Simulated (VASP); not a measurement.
# Hf3SnS4 (P-3m1) in VASP: further runs

Runs on Hf3SnS4. Level: PBE. Tasks: single point.

Everything below comes from runs of VASP 6.6.1. Logs are shortened: lines on timing, memory, paths and dates and some standing lists are left out, and cuts for length are marked.

## (1) The cell of the first run

It takes space group P-3m1 (No. 164, trigonal). The conventional cell has a = 3.707 Å, b = 3.707 Å, c = 16.910 Å, α = 90.00°, β = 90.00°, γ = 120.00°. Hf (site symmetry -3m) has 6 S at 2.57 Å within 3.4 Å. Hf (site symmetry 3m) has 3 S at 2.52 Å and 3 Sn at 2.97 Å within 3.3 Å. Sn (site symmetry -3m) has 6 Hf at 2.97 Å and 6 Sn at 3.71 Å and 6 S at 4.01 Å within 4.1 Å. Within 3.4 Å of S (site symmetry 3m) lie 3 Hf at 2.57 Å. S (site symmetry 3m) has 3 Hf at 2.52 Å within 3.3 Å.

## (2) Single point, PBE

File INCAR:

```
PREC     = Accurate       # precision mode
ENCUT    = 500            # plane-wave cutoff, eV
EDIFF    = 1E-6           # SCF threshold, eV
ISMEAR   = 0              # smearing method
SIGMA    = 0.1            # smearing width, eV
LREAL    = False          # projectors in reciprocal space
LASPH    = True           # aspherical terms in the spheres
NELM     = 120            # most SCF steps
ALGO     = Normal         # electronic algorithm
ISIF     = 2              # what is computed and relaxed
LWAVE    = False          # write WAVECAR
LCHARG   = True           # write CHGCAR
GGA      = PE             # functional
LELF     = True           # ELF
LVHAR    = True         
NBANDS   = 44             # bands
GGA_COMPAT= False
```

File KPOINTS:

```
regular mesh
0
Gamma
  6 6 1
```

File POSCAR:

```
Hf3SnS4
1.0
    3.7074916399      0.0000000000      0.0000000000
   -1.8537458199      3.2107819444      0.0000000000
    0.0000000000      0.0000000000     16.9101558088
Hf Sn S
3 1 4
Direct
    0.0000000000      0.0000000000      0.0000000000
    0.6666666667      0.3333333333      0.6219212400
    0.3333333333      0.6666666667      0.3780787600
    0.0000000000      0.0000000000      0.5000000000
    0.6666666667      0.3333333333      0.9158043254
    0.3333333333      0.6666666667      0.0841956746
    0.3333333333      0.6666666667      0.7001931733
    0.6666666667      0.3333333333      0.2998068267
```

Potentials or basis: VASP PAW PBE potentials, release 64 (Hf_pv, Sn_d, S).

The run is started by

```
$ cat potpaw_PBE.64/Hf_pv/POTCAR potpaw_PBE.64/Sn_d/POTCAR potpaw_PBE.64/S/POTCAR > POTCAR
$ mpirun -np 1 vasp_std > vasp.out
```

OUTCAR:

```text
PREC = Accurate
   ENCUT = 500
   EDIFF = 1E-6
   ISMEAR = 0
   LREAL = False
   LASPH = True
   NELM = 120
   ISIF = 2
   GGA = PE

 ion  position               nearest neighbor table
   1  0.000  0.000  0.000-   5 2.57   6 2.57   6 2.57   5 2.57   5 2.57   6 2.57
   2  0.667  0.333  0.622-   7 2.52   7 2.52   7 2.52   4 2.97   4 2.97   4 2.97
   3  0.333  0.667  0.378-   8 2.52   8 2.52   8 2.52   4 2.97   4 2.97   4 2.97
   4  0.000  0.000  0.500-   2 2.97   3 2.97   3 2.97   2 2.97   2 2.97   3 2.97
   5  0.667  0.333  0.916-   1 2.57   1 2.57   1 2.57
   6  0.333  0.667  0.084-   1 2.57   1 2.57   1 2.57
   7  0.333  0.667  0.700-   2 2.52   2 2.52   2 2.52
   8  0.667  0.333  0.300-   3 2.52   3 2.52   3 2.52

  LATTYP: Found a hexagonal cell.
 ALAT       =     3.7074916399
 C/A-ratio  =     4.5610772596

  Lattice vectors:

 A1 = (   3.7074916399,   0.0000000000,   0.0000000000)
 A2 = (  -1.8537458199,   3.2107819444,   0.0000000000)
 A3 = (   0.0000000000,   0.0000000000,  16.9101558088)

Analysis of symmetry for initial positions (statically):
=====================================================================
 Subroutine PRICEL returns:
 Original cell was already a primitive cell.

 Routine SETGRP: Setting up the symmetry group for a
 hexagonal supercell.

 Subroutine GETGRP returns: Found 12 space group operations
 (whereof 12 operations were pure point group operations)
 out of a pool of 24 trial point group operations.

The static configuration has the point symmetry D_3d.

Analysis of symmetry for dynamics (positions and initial velocities):
=====================================================================
 Subroutine PRICEL returns:
 Original cell was already a primitive cell.

 Routine SETGRP: Setting up the symmetry group for a
 hexagonal supercell.

 Subroutine GETGRP returns: Found 12 space group operations
 (whereof 12 operations were pure point group operations)
 out of a pool of 24 trial point group operations.

The dynamic configuration has the point symmetry D_3d.

 Subroutine INISYM returns: Found 12 space group operations
 (whereof 12 operations are pure point group operations),
 and found     1 'primitive' translations

----------------------------------------------------------------------------------------

                                     Primitive cell

  volume of cell :     201.2976

  direct lattice vectors                    reciprocal lattice vectors
     3.707491640  0.000000000  0.000000000     0.269724142  0.155725306  0.000000000
    -1.853745820  3.210781944  0.000000000     0.000000000  0.311450612  0.000000000
     0.000000000  0.000000000 16.910155809     0.000000000  0.000000000  0.059136061

  length of vectors
     3.707491640  3.707491640 16.910155809     0.311450611  0.311450612  0.059136061

  position of ions in fractional coordinates (direct lattice)
     0.000000000  0.000000000  0.000000000
     0.666666667  0.333333333  0.621921240
     0.333333333  0.666666667  0.378078760
     0.000000000  0.000000000  0.500000000
     0.666666667  0.333333333  0.915804325
     0.333333333  0.666666667  0.084195675
     0.333333333  0.666666667  0.700193173
     0.666666667  0.333333333  0.299806827

  ion indices of the primitive-cell ions
   primitive index   ion index
                 1           1
                 2           2
                 3           3
                 4           4
                 5           5
                 6           6
                 7           7
                 8           8

----------------------------------------------------------------------------------------

 KPOINTS: regular mesh

Automatic generation of k-mesh.
 Grid dimensions read from file:
 generate k-points for:    6    6    1

 Generating k-lattice:

  Cartesian coordinates                     Fractional coordinates (reciprocal lattice)
     0.044954024  0.025954218  0.000000000     0.166666667  0.000000000  0.000000000
     0.000000000  0.051908435  0.000000000     0.000000000  0.166666667  0.000000000
     0.000000000  0.000000000  0.059136061     0.000000000  0.000000000  1.000000000

  Length of vectors
     0.051908435  0.051908435  0.059136061

  Shift w.r.t. Gamma in fractional coordinates (k-lattice)
     0.000000000  0.000000000  0.000000000

 Subroutine IBZKPT returns following result:
 ===========================================

 Found      7 irreducible k-points:

 Following reciprocal coordinates:
            Coordinates               Weight
  0.000000  0.000000  0.000000      1.000000
  0.166667  0.000000  0.000000      6.000000
  0.333333  0.000000  0.000000      6.000000
  0.500000  0.000000  0.000000      3.000000
  0.166667  0.166667  0.000000      6.000000
  0.333333  0.166667  0.000000     12.000000
  0.333333  0.333333  0.000000      2.000000
   k-points           NKPTS =      7   k-points in BZ     NKDIM =      7   number of bands    NBANDS=     44
   number of dos      NEDOS =    301   number of ions     NIONS =      8
   total plane-waves  NPLWV =  98784
   dimension x,y,z NGX =    28 NGY =   28 NGZ =  126
   dimension x,y,z NGXF=    56 NGYF=   56 NGZF=  252
   ions per type =               3   1   4
   NGX,Y,Z   is equivalent  to a cutoff of  12.56, 12.56, 12.39 a.u.
   NGXF,Y,Z  is equivalent  to a cutoff of  25.11, 25.11, 24.77 a.u.
 SYSTEM =  unknown system
   PREC   = accura    normal or accurate (medium, high low for compatibility)
   ISTART =      0    job   : 0-new  1-cont  2-samecut
   ICHARG =      2    charge: 1-file 2-atom 10-const
   ISPIN  =      1    spin polarized calculation?
   LNONCOLLINEAR =      F non collinear calculations
   LSORBIT =      F    spin-orbit coupling
   LASPH  =      T    aspherical Exc in radial PAW
   ENCUT  =  500.0 eV  36.75 Ry    6.06 a.u.   6.76  6.76 30.83*2*pi/ulx,y,z
   NELM   =    120;   NELMIN=  2; NELMDL= -5     # of ELM steps
   EDIFF  = 0.1E-05   stopping-criterion for ELM
   LREAL  =      F    real-space projection
   EDIFFG = 0.1E-04   stopping-criterion for IOM
   NSW    =      0    number of steps for IOM
   IBRION =     -1    ionic relax: 0-MD 1-quasi-New 2-CG
   NFREE  =      0    steps in history (QN), initial steepest desc. (CG)
   ISIF   =      2    stress and relaxation
   ISYM   =      2    0-nonsym 1-usesym 2-fastsym
   POTIM  = 0.5000    time-step for ionic-motion
   TEBEG  =    0.0;   TEEND  =   0.0 temperature during run
   PSTRESS=    0.0 pullay stress
   NELECT =      68.0000    total number of electrons
   NUPDOWN=      -1.0000    fix difference up-down
   EMIN   =  10.00;   EMAX   =-10.00  energy-range for DOS
   EFERMI =   0.00;   METHOD = LEGACY
   ISMEAR =     0;   SIGMA  =   0.10  broadening in eV -4-tet -1-fermi 0-gaus
   EFERMI_NEDOS =   21; number of points for ismear=-14 and -15
   IALGO  =     38    algorithm
   IMIX   =      4    mixing-type and parameters
     AMIX     =   0.40;   BMIX     =  1.00
     AMIX_MAG =   1.60;   BMIX_MAG =  1.00
  volume/ion in A,a.u.               =      25.16       169.80
  Fermi-wavevector in a.u.,A,eV,Ry     =   1.140158  2.154586 17.687025  1.299960
  Thomas-Fermi vector in A             =   2.276860
   LORBIT       =      0    0 simple, 1 ext, 2 COOP (PROOUT), +10 PAW based schemes
   GGA     = PE    functional components
   LHFCALC =     F    Hartree Fock is set to
   AEXX    =    0.0000 exact exchange contribution
   IVDW    =     0    specifies the selected vdW correction
   LEPSILON=     F    determine dielectric tensor
   LRPA    =     F    only Hartree local field effects (RPA)
 non-spin polarized calculation
 Gauss-broadening in eV      SIGMA  =   0.10
  energy-cutoff  :      500.00
  volume of cell :      201.30
 maximum number of plane-waves:      5137
 NGX is ok and might be reduce to    28

 number of electron      68.0000003 magnetization

 Free energy of the ion-electron system (eV)
  ---------------------------------------------------
  ext. energy  EPLUGINS =         0.00000000
  ---------------------------------------------------
  free energy    TOTEN  =       -59.61512583 eV

  energy without entropy =      -59.59154693  energy(sigma->0) =      -59.60333638

 E-fermi :   4.3576     XC(G=0):  -9.3343

 val. band max:        4.3338503873   @ k =   0.5000   0.0000   0.0000
 cond. band min:       4.4198224075   @ k =   0.5000   0.0000   0.0000
 fundamental gap:      0.0859720202
 Fermi energy:         4.3576132212

 k-point     1 :       0.0000    0.0000    0.0000
  band No.  band energies     occupation
      1     -27.7354      2.00000
      2     -27.6321      2.00000
      3     -27.6321      2.00000
      4     -27.5241      2.00000
      5     -27.5143      2.00000
      6     -27.4334      2.00000
[... 36 lines left out ...]
     43       6.0804      0.00000
     44       7.4235      0.00000

 k-point     2 :       0.1667    0.0000    0.0000
  band No.  band energies     occupation
      1     -27.7283      2.00000
      2     -27.6704      2.00000
      3     -27.6408      2.00000
      4     -27.5173      2.00000
      5     -27.5106      2.00000
      6     -27.4689      2.00000
[... 36 lines left out ...]
     43       6.8804      0.00000
     44       7.5201      0.00000

 k-point     3 :       0.3333    0.0000    0.0000
  band No.  band energies     occupation
      1     -27.7462      2.00000
      2     -27.7134      2.00000
      3     -27.6581      2.00000
      4     -27.5444      2.00000
      5     -27.5432      2.00000
      6     -27.5016      2.00000
[... 36 lines left out ...]
     43       7.1338      0.00000
     44       7.8404      0.00000

 k-point     4 :       0.5000    0.0000    0.0000
  band No.  band energies     occupation
      1     -27.7832      2.00000
      2     -27.7063      2.00000
      3     -27.6667      2.00000
      4     -27.5805      2.00000
      5     -27.5777      2.00000
      6     -27.4947      2.00000
[... 36 lines left out ...]
     43       7.1415      0.00000
     44       7.2632      0.00000

 k-point     5 :       0.1667    0.1667    0.0000
  band No.  band energies     occupation
      1     -27.7198      2.00000
      2     -27.7176      2.00000
      3     -27.6610      2.00000
      4     -27.5211      2.00000
      5     -27.5203      2.00000
      6     -27.5041      2.00000
[... 36 lines left out ...]
     43       7.3277      0.00000
     44       7.8631      0.00000

 k-point     6 :       0.3333    0.1667    0.0000
  band No.  band energies     occupation
      1     -27.7636      2.00000
      2     -27.7066      2.00000
      3     -27.6864      2.00000
      4     -27.5618      2.00000
      5     -27.5599      2.00000
      6     -27.4951      2.00000
[... 36 lines left out ...]
     43       7.0780      0.00000
     44       7.7305      0.00000

 k-point     7 :       0.3333    0.3333    0.0000
  band No.  band energies     occupation
      1     -27.7366      2.00000
      2     -27.7366      2.00000
      3     -27.7031      2.00000
      4     -27.5435      2.00000
      5     -27.5435      2.00000
      6     -27.5267      2.00000
[... 36 lines left out ...]
     43       6.6154      0.00000
     44       8.3731      0.00000

------------------------ aborting loop because EDIFF is reached ----------------------------------------

  FORCE on cell =-STRESS in cart. coord.  units (eV):
  Direction    XX          YY          ZZ          XY          YZ          ZX
  --------------------------------------------------------------------------------------
  -------------------------------------------------------------------------------------
  Total       -1.3425630     -1.3425630      0.2935899     -0.0000000      0.0000000      0.0000000
  in kB      -10.6857902    -10.6857902      2.3367542     -0.0000000      0.0000000      0.0000000
  external PRESSURE =      -6.3449420 kB  Pullay stress =       0.0000000 kB

 VOLUME and BASIS-vectors are now :
 -----------------------------------------------------------------------------
  energy-cutoff  :      500.00
  volume of cell :      201.30
      direct lattice vectors                 reciprocal lattice vectors
     3.707491640  0.000000000  0.000000000     0.269724142  0.155725306  0.000000000
    -1.853745820  3.210781944  0.000000000     0.000000000  0.311450612  0.000000000
     0.000000000  0.000000000 16.910155809     0.000000000  0.000000000  0.059136061

 POSITION                                       TOTAL-FORCE (eV/Angst)
 -----------------------------------------------------------------------------------
      0.00000      0.00000      0.00000         0.000000      0.000000      0.000000
      1.85375      1.07026     10.51679        -0.000000     -0.000000     -0.090589
     -0.00000      2.14052      6.39337        -0.000000      0.000000      0.090589
      0.00000      0.00000      8.45508         0.000000      0.000000      0.000000
      1.85375      1.07026     15.48639         0.000000      0.000000      0.077213
     -0.00000      2.14052      1.42376        -0.000000     -0.000000     -0.077213
     -0.00000      2.14052     11.84038         0.000000      0.000000      0.104267
      1.85375      1.07026      5.06978         0.000000     -0.000000     -0.104267
 -----------------------------------------------------------------------------------
    total drift:                                0.000000     -0.000000      0.000000

  FREE ENERGIE OF THE ION-ELECTRON SYSTEM (eV)
  ---------------------------------------------------
  free  energy   TOTEN  =       -59.6151258336 eV

  energy  without entropy=      -59.5915469259  energy(sigma->0) =      -59.60333638
```

Wall time 1.8 min (1 thread of Intel Xeon 8481C, shared host); peak memory 0.32 GiB.

Results:

- Free energy: -59.6151 eV
- Pressure: -0.6 GPa
- Largest force: 0.104 eV/Å
- Band gap on the k mesh: zero (bands 34 and 35 overlap by 0.79 eV)

Forces in eV/Å, atoms in the order of the input:
```
Hf   0.000  0.000  0.000
Hf   0.000  0.000 -0.091
Hf   0.000  0.000  0.091
Sn   0.000  0.000  0.000
S    0.000  0.000  0.077
S    0.000  0.000 -0.077
S    0.000  0.000  0.104
S    0.000  0.000 -0.104
```

Levels at points of the mesh, in eV from the Fermi level:
```
           k point  band 32  band 33  band 34  band 35  band 36  band 37
(0.00, 0.00, 0.00)    -1.42     0.71     0.71     0.72     0.72     0.88
(0.50, 0.00, 0.00)    -2.46    -2.16    -0.34    -0.02     0.06     0.07
```

Caveat: the k points lie up to 0.37 Å⁻¹ apart, too coarse for converged energies and pressures of a metal; spin-orbit coupling is left out, which moves the levels of the heavy elements; this functional lacks dispersion, which binds layers or chains, so the pressure and a relaxed spacing across them are unreliable.

## (3) Single point, PBE

File INCAR:

```
SYSTEM = Hf3SnS4
  PREC = Accurate
  ENCUT = 500
  EDIFF = 1E-6
  ISMEAR = 0
  SIGMA = 0.15
  LREAL = .FALSE.
  LASPH = .TRUE.
  NELM = 120
  ALGO = Normal
  ISIF = 2
  LWAVE = .FALSE.
  LCHARG = .FALSE.
  GGA = PE
  NBANDS = 44
  GGA_COMPAT = .FALSE.
```

File KPOINTS:

```
regular mesh
0
G
  4 4 1
  0 0 0
```

POSCAR is that of step 2.

Potentials or basis: VASP PAW PBE potentials, release 64 (Hf_pv, Sn_d, S).

The run is started by

```
$ cat potpaw_PBE.64/Hf_pv/POTCAR potpaw_PBE.64/Sn_d/POTCAR potpaw_PBE.64/S/POTCAR > POTCAR
$ mpirun -np 1 vasp_std > vasp.out
```

Wall time 2.9 min (1 thread of Intel Xeon 8481C, shared host); peak memory 0.31 GiB.

Results (log left out):

| Property | Result |
| --- | --- |
| Free energy | -59.4734 eV |
| Pressure | -0.5 GPa |
| Largest force | 0.073 eV/Å |
| Band gap on the k mesh | zero (bands 34 and 35 overlap by 0.75 eV) |

Forces on the atoms (eV/Å):
```
Hf   0.000  0.000  0.000
Hf   0.000  0.000  0.049
Hf   0.000  0.000 -0.049
Sn   0.000  0.000  0.000
S    0.000  0.000  0.073
S    0.000  0.000 -0.073
S    0.000  0.000 -0.025
S    0.000  0.000  0.025
```

Stress tensor (GPa, compression positive):
```
-0.72  0.00  0.00
 0.00 -0.72  0.00
 0.00  0.00 -0.04
```

Levels at points of the mesh, in eV from the Fermi level:
```
           k point  band 31  band 32  band 33  band 34  band 35  band 36  band 37  band 38
(0.00, 0.00, 0.00)    -1.34    -1.34     0.71     0.71     0.77     0.77     0.87     0.87
(0.50, 0.00, 0.00)    -2.44    -2.38    -2.18    -0.35    -0.04     0.05     0.13     1.62
```

Caveat: the k points lie up to 0.49 Å⁻¹ apart, too coarse for converged energies and pressures of a metal; spin-orbit coupling is left out, which moves the levels of the heavy elements; this functional lacks dispersion, which binds layers or chains, so the pressure and a relaxed spacing across them are unreliable.

The gap in the log of VASP goes by the Fermi energy; the results here count the filled bands.